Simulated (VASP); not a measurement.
Wanted: the native input for a VASP 6.6.1 run.

```yaml
Task: single point
Functional: RPBE
Potentials_or_basis: VASP PAW PBE potentials, release 64 (Zr_sv, B)
Cutoff: 500 eV
k_mesh: 12 × 12 × 9
Occupations: methfessel-paxton, width 0.05 eV
Spin: no spin polarisation
Dipole_correction: no
Further_INCAR_settings: ALGO = Normal; EDIFF = 1e-06; NBANDS = 16
```

The structure of ZrB2 lies in POSCAR:

```
ZrB2
1.0
    3.1700000000      0.0000000000      0.0000000000
   -1.5850000000      2.7453005300      0.0000000000
    0.0000000000      0.0000000000      3.5330000000
Zr B
1 2
Direct
    0.0000000000      0.0000000000      0.0000000000
    0.3333333300      0.6666666700      0.5000000000
    0.6666666700      0.3333333300      0.5000000000
```

One way to write it, as run:

INCAR

```
PREC = Accurate
ENCUT = 500
EDIFF = 1E-6
ISMEAR = 1
SIGMA = 0.05
LREAL = F
LASPH = T
NELM = 120
ALGO = Normal
ISIF = 2
LWAVE = F
LCHARG = F
GGA = RP
NBANDS = 16
GGA_COMPAT = F
```

KPOINTS

```
regular mesh
0
Gamma
  12 12 9
```

Potentials or basis: VASP PAW PBE potentials, release 64 (Zr_sv, B).

Launch:

```bash
$ cat potpaw_PBE.64/Zr_sv/POTCAR potpaw_PBE.64/B/POTCAR > POTCAR
$ mpirun -np 1 vasp_std > vasp.out
```

It gave:

The pressure is 4.4 GPa. The band gap on the k mesh is zero (bands 9 and 10 overlap by 1.30 eV).

Caveat: the cell stands under pressure; the PAW data sets were made with another functional, which shifts forces and pressure a little.

It took 34 s on 1 thread of Intel Xeon 8481C, with other jobs on the host, peak memory 0.17 GiB.
